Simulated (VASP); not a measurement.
Set up this calculation in VASP 6.6.1, as the native input.

```yaml
Task: relaxation of cell and atoms
Functional: PBE
Potentials_or_basis: VASP PAW PBE potentials, release 64 (Ca_sv, Zr_sv, B)
Cutoff: 500 eV
k_mesh: 4 × 4 × 4
Occupations: gaussian, width 0.1 eV
Spin: no spin polarisation
Dipole_correction: no
Further_INCAR_settings: ALGO = Normal; EDIFF = 1e-07; IBRION = 2; EDIFFG = -0.04; NSW = 90; ISIF = 3
```

The structure of CaZrB2 lies in POSCAR:

```
CaZrB2
1.0
    4.1553916000      0.0000000000      0.0000000000
    0.0000000000      4.1553916000      0.0000000000
    0.0000000000      0.0000000000      3.8096365400
Ca Zr B
1 1 2
Direct
    0.5000000000      0.5000000000      0.1696801700
    0.0000000000      0.0000000000      0.4492500900
    0.5000000000      0.0000000000      0.8523671600
    0.0000000000      0.5000000000      0.8523671600
```

The cell was generated, and may not be a known phase.

One way to write it, as run:

INCAR

```
SYSTEM = CaZrB2
PREC = Accurate
ENCUT = 500
EDIFF = 1E-7
ISMEAR = 0
SIGMA = 0.1
LREAL = .FALSE.
LASPH = .TRUE.
NELM = 120
ALGO = Normal
ISIF = 3
LWAVE = .FALSE.
LCHARG = .FALSE.
GGA = PE
IBRION = 2
NSW = 90
EDIFFG = -0.04
GGA_COMPAT = .FALSE.
NELMIN = 4
```

KPOINTS

```
regular mesh
0
G
  4 4 4
  0 0 0
```

Potentials or basis: VASP PAW PBE potentials, release 64 (Ca_sv, Zr_sv, B).

The run is started by

```bash
$ cat potpaw_PBE.64/Ca_sv/POTCAR potpaw_PBE.64/Zr_sv/POTCAR potpaw_PBE.64/B/POTCAR > POTCAR
$ mpirun -np 1 vasp_std > vasp.out
```

It gave:

| Property | Result |
| --- | --- |
| Relaxed volume | 15.36 Å³/atom |
| Relaxed cell | a = 4.412 Å, b = 4.412 Å, c = 3.157 Å, α = 90.00°, β = 90.00°, γ = 90.00° |
| Space group after relaxing (to 0.1 Å) | P4mm (No. 99) |
| Energy gained by relaxing | 295.3 meV/atom |
| Ionic steps | 15 |
| Pressure after relaxing | 0.2 GPa |
| Largest force after relaxing | 0.025 eV/Å |
| Band gap on the k mesh | zero (bands 14 and 15 overlap by 0.69 eV) |

Caveat: the k points lie up to 0.50 Å⁻¹ apart in the final cell, too coarse for converged energies and pressures of a metal; a cell axis changed by over 15 % at a fixed basis, so the end point is rough.

Wall time 5.8 min on 1 thread of Intel(R) Xeon(R) Processor (Emerald Rapids) (shared host), peak memory 0.18 GiB.
